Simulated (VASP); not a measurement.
# Si24Ag (a cell with a defect) in VASP: single point with PBEsol

Aim: the single point of Si24Ag (a cell with a defect) with PBEsol.

All numbers are computed with VASP 6.6.1; they aren't measurements. Logs are shortened: lines on timing, memory, paths and dates and some standing lists are left out, and cuts for length are marked.

## (1) The cell of the first run

The cell holds a defect, 25 atoms: a = 7.683 Å, b = 7.683 Å, c = 11.525 Å, α = 60.00°, β = 60.00°, γ = 60.00°.

## (2) Single point, PBEsol, collinear spin

INCAR reads:

```
SYSTEM = Si24Ag
PREC = Accurate
ENCUT = 400
EDIFF = 1E-6
ISMEAR = -1
SIGMA = 0.05
LREAL = .FALSE.
LASPH = .TRUE.
NELM = 200
ALGO = Normal
ISIF = 2
LWAVE = .FALSE.
LCHARG = .FALSE.
ISPIN = 2
MAGMOM = 0 0.1 0 0 0.1 0 0 0 0.1 0.1 0 0.1 0 0 0.1 0 0 0 0 0.1 0 0 0.1 0.1 0.1
LORBIT = 11
LMAXMIX = 4
GGA = PS
NBANDS = 76
ISYM = 0
GGA_COMPAT = .FALSE.
```

KPOINTS reads:

```
Automatic mesh
0
Gamma
  1 1 1
  0.25 0.25 0.25
```

POSCAR reads:

```
Si24Ag
1.0
    0.0000000000      5.4327900000      5.4327900000
    5.4327900000      0.0000000000      5.4327900000
    8.1491840000      8.1491840000      0.0000000000
Si Ag
24 1
Direct
    0.9969820000      0.0012280000      0.9992240000
    0.9988430000      0.9828940000      0.6676640000
    0.5052670000      0.4945520000      0.3313220000
    0.1272210000      0.1197660000      0.0844320000
    0.1300880000      0.1243310000      0.7523000000
    0.6269630000      0.6251390000      0.4138470000
    0.9985730000      0.9997650000      0.3308890000
    0.5077140000      0.4922640000      0.9989610000
    0.4925620000      0.4940210000      0.6676160000
    0.1283590000      0.1217820000      0.4136440000
    0.6257270000      0.6223490000      0.0847120000
    0.6324720000      0.6247280000      0.7518120000
    0.9968160000      0.4909480000      0.0178910000
    0.4997740000      0.9964670000      0.3272910000
    0.0176920000      0.5112450000      0.6771400000
    0.1363910000      0.6301180000      0.0815620000
    0.6257990000      0.1216280000      0.4111600000
    0.1311420000      0.6226010000      0.7734650000
    0.5005770000      0.9955970000      0.9945820000
    0.0118450000      0.5080240000      0.3277660000
    0.5006920000      0.9955130000      0.6584490000
    0.6250810000      0.1202670000      0.0795160000
    0.1365290000      0.6312930000      0.4232250000
    0.6217250000      0.1160260000      0.7471240000
    0.8890870000      0.3749810000      0.5922250000
```

Potentials or basis: VASP PAW PBE potentials, release 64 (Si, Ag).

Command:

```
$ cat potpaw_PBE.64/Si/POTCAR potpaw_PBE.64/Ag/POTCAR > POTCAR
$ mpirun -np 1 vasp_std > vasp.out
```

OUTCAR:

```text
SYSTEM = Si24Ag
   PREC = Accurate
   ENCUT = 400
   EDIFF = 1E-6
   ISMEAR = -1
   LREAL = .FALSE.
   LASPH = .TRUE.
   NELM = 200
   ISIF = 2
   ISPIN = 2
   LORBIT = 11
   GGA = PS
   ISYM = 0

 ion  position               nearest neighbor table
   1  0.997  0.001  0.999-   5 2.32  16 2.33  22 2.33   4 2.36
   2  0.999  0.983  0.668-  18 2.29  24 2.37  10 2.39  25 2.47   5 2.51
   3  0.505  0.495  0.331-  11 2.32  23 2.32  17 2.34   6 2.36
   4  0.127  0.120  0.084-   7 2.32  13 2.33  19 2.34   1 2.36
   5  0.130  0.124  0.752-   1 2.32  21 2.33  15 2.44   2 2.51  25 2.61
   6  0.627  0.625  0.414-  14 2.33   3 2.36   9 2.39  20 2.42  25 2.88
   7  0.999  1.000  0.331-   4 2.32  23 2.32  17 2.34  10 2.36
   8  0.508  0.492  0.999-  12 2.33  16 2.33  22 2.33  11 2.36
   9  0.493  0.494  0.668-  18 2.29  24 2.37   6 2.39  12 2.49  25 2.50
  10  0.128  0.122  0.414-  14 2.33   7 2.36   2 2.39  20 2.42  25 2.84
  11  0.626  0.622  0.085-   3 2.32  13 2.33  19 2.34   8 2.36
  12  0.632  0.625  0.752-   8 2.33  21 2.33  15 2.43   9 2.49  25 2.66
  13  0.997  0.491  0.018-  18 2.30  11 2.33   4 2.33  16 2.36
  14  0.500  0.996  0.327-   6 2.33  10 2.33  22 2.33  17 2.36
  15  0.018  0.511  0.677-  18 2.32  23 2.39  12 2.43   5 2.44  25 2.46
  16  0.136  0.630  0.082-  20 2.32   1 2.33   8 2.33  13 2.36
  17  0.626  0.122  0.411-  21 2.33   7 2.34   3 2.34  14 2.36
  18  0.131  0.623  0.773-   2 2.29   9 2.29  13 2.30  15 2.32
  19  0.501  0.996  0.995-  24 2.33  11 2.34   4 2.34  22 2.36
  20  0.012  0.508  0.328-  16 2.32   6 2.42  10 2.42  23 2.46  25 2.49
  21  0.501  0.996  0.658-  17 2.33   5 2.33  12 2.33  24 2.35
  22  0.625  0.120  0.080-  14 2.33   1 2.33   8 2.33  19 2.36
  23  0.137  0.631  0.423-   7 2.32   3 2.32  15 2.39  20 2.46  25 2.74
  24  0.622  0.116  0.747-  19 2.33  21 2.35   2 2.37   9 2.37  25 2.87
  25  0.889  0.375  0.592-  15 2.46   2 2.47  20 2.49   9 2.50   5 2.61  12 2.66  23 2.74  10 2.84
                            24 2.87   6 2.88

IMPORTANT INFORMATION: All symmetrisations will be switched off!
NOSYMM: (Re-)initialisation of all symmetry stuff for point group C_1.

----------------------------------------------------------------------------------------

                                     Primitive cell

  volume of cell :     481.0497

  direct lattice vectors                    reciprocal lattice vectors
     0.000000000  5.432790000  5.432790000    -0.092033743  0.092033743  0.092033743
     5.432790000  0.000000000  5.432790000     0.092033743 -0.092033743  0.092033743
     8.149184000  8.149184000  0.000000000     0.061355836  0.061355836 -0.061355836

  length of vectors
     7.683125300  7.683125300 11.524686535     0.159407119  0.159407119  0.106271426

  position of ions in fractional coordinates (direct lattice)
     0.996982000  0.001228000  0.999224000
     0.998843000  0.982894000  0.667664000
     0.505267000  0.494552000  0.331322000
     0.127221000  0.119766000  0.084432000
     0.130088000  0.124331000  0.752300000
     0.626963000  0.625139000  0.413847000
[... 17 lines left out ...]
     0.621725000  0.116026000  0.747124000
     0.889087000  0.374981000  0.592225000

  ion indices of the primitive-cell ions
   primitive index   ion index
                 1           1
                 2           2
                 3           3
                 4           4
                 5           5
                 6           6
[... 17 lines left out ...]
                24          24
                25          25

----------------------------------------------------------------------------------------

 KPOINTS: Automatic mesh

Automatic generation of k-mesh.
 Grid dimensions read from file:
 generate k-points for:    1    1    1

 Generating k-lattice:

  Cartesian coordinates                     Fractional coordinates (reciprocal lattice)
    -0.092033743  0.092033743  0.092033743     1.000000000  0.000000000  0.000000000
     0.092033743 -0.092033743  0.092033743     0.000000000  1.000000000  0.000000000
     0.061355836  0.061355836 -0.061355836     0.000000000  0.000000000  1.000000000

  Length of vectors
     0.159407119  0.159407119  0.106271426

  Shift w.r.t. Gamma in fractional coordinates (k-lattice)
     0.250000000  0.250000000  0.250000000

 Subroutine IBZKPT returns following result:
 ===========================================

 Found      1 irreducible k-points:

 Following reciprocal coordinates:
            Coordinates               Weight
  0.250000  0.250000  0.250000      2.000000
   k-points           NKPTS =      1   k-points in BZ     NKDIM =      1   number of bands    NBANDS=     76
   number of dos      NEDOS =    301   number of ions     NIONS =     25
   total plane-waves  NPLWV = 200000
   dimension x,y,z NGX =    50 NGY =   50 NGZ =   80
   dimension x,y,z NGXF=   100 NGYF=  100 NGZF=  160
   ions per type =              24   1
   NGX,Y,Z   is equivalent  to a cutoff of  10.82, 10.82, 11.54 a.u.
   NGXF,Y,Z  is equivalent  to a cutoff of  21.64, 21.64, 23.08 a.u.
 SYSTEM =  Si24Ag
   PREC   = accura    normal or accurate (medium, high low for compatibility)
   ISTART =      0    job   : 0-new  1-cont  2-samecut
   ICHARG =      2    charge: 1-file 2-atom 10-const
   ISPIN  =      2    spin polarized calculation?
   LNONCOLLINEAR =      F non collinear calculations
   LSORBIT =      F    spin-orbit coupling
   LASPH  =      T    aspherical Exc in radial PAW
   ENCUT  =  400.0 eV  29.40 Ry    5.42 a.u.  12.53 12.53 18.79*2*pi/ulx,y,z
   NELM   =    200;   NELMIN=  2; NELMDL= -5     # of ELM steps
   EDIFF  = 0.1E-05   stopping-criterion for ELM
   LREAL  =      F    real-space projection
   EDIFFG = 0.1E-04   stopping-criterion for IOM
   NSW    =      0    number of steps for IOM
   IBRION =     -1    ionic relax: 0-MD 1-quasi-New 2-CG
   NFREE  =      0    steps in history (QN), initial steepest desc. (CG)
   ISIF   =      2    stress and relaxation
   ISYM   =      0    0-nonsym 1-usesym 2-fastsym
   POTIM  = 0.5000    time-step for ionic-motion
   TEBEG  =    0.0;   TEEND  =   0.0 temperature during run
   PSTRESS=    0.0 pullay stress
   NELECT =     107.0000    total number of electrons
   NUPDOWN=      -1.0000    fix difference up-down
   EMIN   =  10.00;   EMAX   =-10.00  energy-range for DOS
   EFERMI =   0.00;   METHOD = LEGACY
   ISMEAR =    -1;   SIGMA  =   0.05  broadening in eV -4-tet -1-fermi 0-gaus
   EFERMI_NEDOS =   21; number of points for ismear=-14 and -15
   IALGO  =     38    algorithm
   IMIX   =      4    mixing-type and parameters
     AMIX     =   0.40;   BMIX     =  1.00
     AMIX_MAG =   1.60;   BMIX_MAG =  1.00
  volume/ion in A,a.u.               =      19.24       129.85
  Fermi-wavevector in a.u.,A,eV,Ry     =   0.991911  1.874440 13.386605  0.983888
  Thomas-Fermi vector in A             =   2.123686
   LORBIT       =     11    0 simple, 1 ext, 2 COOP (PROOUT), +10 PAW based schemes
   GGA     = PS    functional components
   LHFCALC =     F    Hartree Fock is set to
   AEXX    =    0.0000 exact exchange contribution
   IVDW    =     0    specifies the selected vdW correction
   LEPSILON=     F    determine dielectric tensor
   LRPA    =     F    only Hartree local field effects (RPA)
 spin polarized calculation
  energy-cutoff  :      400.00
  volume of cell :      481.05
 maximum number of plane-waves:      8768
 NGX is ok and might be reduce to    50

 number of electron     107.0000002 magnetization       0.0033759

 Free energy of the ion-electron system (eV)
  ---------------------------------------------------
  ext. energy  EPLUGINS =         0.00000000
  ---------------------------------------------------
  free energy    TOTEN  =      -135.07209286 eV

  energy without entropy =     -135.00277749  energy(sigma->0) =     -135.03743518

 E-fermi :   6.7656     XC(G=0):  -9.7887

 val. band max:        6.7653669731   @ k =   0.2500   0.2500   0.2500
 cond. band min:       6.7657929678   @ k =   0.2500   0.2500   0.2500
 fundamental gap:      0.0004259947
 Fermi energy:         6.7655798692

 spin component 1

 k-point     1 :       0.2500    0.2500    0.2500
  band No.  band energies     occupation
      1      -5.7593      1.00000
      2      -4.4322      1.00000
      3      -4.3743      1.00000
      4      -4.2783      1.00000
      5      -3.6318      1.00000
      6      -3.5520      1.00000
[... 57 lines left out ...]
     64       8.3829      0.00000
     65       8.5433      0.00000
 Fermi energy:         6.7655798692

 spin component 2

 k-point     1 :       0.2500    0.2500    0.2500
  band No.  band energies     occupation
      1      -5.7592      1.00000
      2      -4.4320      1.00000
      3      -4.3741      1.00000
      4      -4.2782      1.00000
      5      -3.6317      1.00000
      6      -3.5519      1.00000
[... 57 lines left out ...]
     64       8.3832      0.00000
     65       8.5435      0.00000
 [bands above 65 left out]

------------------------ aborting loop because EDIFF is reached ----------------------------------------

  FORCE on cell =-STRESS in cart. coord.  units (eV):
  Direction    XX          YY          ZZ          XY          YZ          ZX
  --------------------------------------------------------------------------------------
  -------------------------------------------------------------------------------------
  Total       15.8827517     16.0514181     -2.5550429    -22.4972305      2.3765891      2.4819279
  in kB       52.8988673     53.4606254     -8.5097895    -74.9289564      7.9154339      8.2662739
  external PRESSURE =      32.6165677 kB  Pullay stress =       0.0000000 kB

 VOLUME and BASIS-vectors are now :
 -----------------------------------------------------------------------------
  energy-cutoff  :      400.00
  volume of cell :      481.05
      direct lattice vectors                 reciprocal lattice vectors
     0.000000000  5.432790000  5.432790000    -0.092033743  0.092033743  0.092033743
     5.432790000  0.000000000  5.432790000     0.092033743 -0.092033743  0.092033743
     8.149184000  8.149184000  0.000000000     0.061355836  0.061355836 -0.061355836

 POSITION                                       TOTAL-FORCE (eV/Angst)
 -----------------------------------------------------------------------------------
      8.14953     13.55925      5.42307         0.001736     -0.002618     -0.001408
     10.78077     10.86742     10.76636        -0.000620      0.012910     -0.006337
      5.38680      5.44501      5.43181        -0.001239      0.001479     -0.003435
      1.33872      1.37922      1.34183        -0.002535     -0.002332      0.004508
      6.80610      6.83737      1.38220         0.002257     -0.012777      0.007544
      6.76876      6.77867      6.80241         0.003793      0.010557     -0.006198
[... 17 lines left out ...]
      6.71880      9.46615      4.00805         0.003247     -0.011042      0.012180
      6.86334      9.65637      6.86742         0.015800     -0.015481     -0.007055
 -----------------------------------------------------------------------------------
    total drift:                               -0.000128      0.000149     -0.000245

  FREE ENERGIE OF THE ION-ELECTRON SYSTEM (eV)
  ---------------------------------------------------
  free  energy   TOTEN  =      -135.0720928581 eV

  energy  without entropy=     -135.0027774943  energy(sigma->0) =     -135.03743518

 total charge

# of ion       s       p       d       tot
------------------------------------------
    1        0.746   0.950   0.000   1.696
    2        0.742   0.941   0.000   1.683
    3        0.746   0.953   0.000   1.699
    4        0.747   0.952   0.000   1.699
    5        0.748   0.925   0.000   1.674
    6        0.752   0.924   0.000   1.676
[... 17 lines left out ...]
   24        0.748   0.935   0.000   1.683
   25        0.487   0.493   9.193  10.172
--------------------------------------------------
tot         18.435  23.102   9.193  50.730

 magnetization (x)

# of ion       s       p       d       tot
------------------------------------------
    1        0.000   0.000   0.000   0.000
    2        0.000   0.000   0.000   0.000
    3        0.000   0.000   0.000   0.000
    4        0.000  -0.000   0.000   0.000
    5        0.000   0.000   0.000   0.000
    6        0.000   0.000   0.000   0.000
[... 17 lines left out ...]
   24        0.000  -0.000   0.000   0.000
   25        0.000   0.000   0.000   0.000
--------------------------------------------------
tot          0.000   0.000   0.000   0.000
```

Wall time 2.8 min (1 thread of Intel Xeon 8481C, shared host); peak memory 0.58 GiB.

Results:

```
Free energy                                           : -135.0721 eV
Pressure                                              : 3.3 GPa
Largest force                                         : 0.029 eV/Å
Net moment                                            : 0.00 μB per cell
Valence electrons inside the program's atomic spheres : Si 1.70, 1.68, 1.67, 1.72, 1.69 (each value once); Ag 10.17
```

Forces on the atoms (eV/Å):
```
Si   0.002 -0.003 -0.001
Si  -0.001  0.013 -0.006
Si  -0.001  0.001 -0.003
Si  -0.003 -0.002  0.005
Si   0.002 -0.013  0.008
Si   0.004  0.011 -0.006
Si   0.007  0.003 -0.003
Si  -0.004  0.000  0.003
Si  -0.020  0.019  0.008
Si   0.009 -0.003 -0.005
Si  -0.005 -0.008 -0.002
Si  -0.010 -0.005  0.001
Si  -0.003  0.003  0.007
Si  -0.005  0.005  0.003
Si   0.013  0.015 -0.007
Si   0.001 -0.002 -0.003
Si   0.006  0.000  0.000
Si   0.002  0.000 -0.002
Si   0.005  0.007 -0.005
Si  -0.017 -0.019  0.002
Si  -0.007  0.006 -0.003
Si   0.009  0.001 -0.003
Si  -0.005 -0.005  0.009
Si   0.003 -0.011  0.012
Ag   0.016 -0.015 -0.007
```

Caveat: the k points lie up to 1.00 Å⁻¹ apart, too coarse for converged energies, forces and pressures; the PAW data sets were made with another functional, which shifts forces and pressure a little.
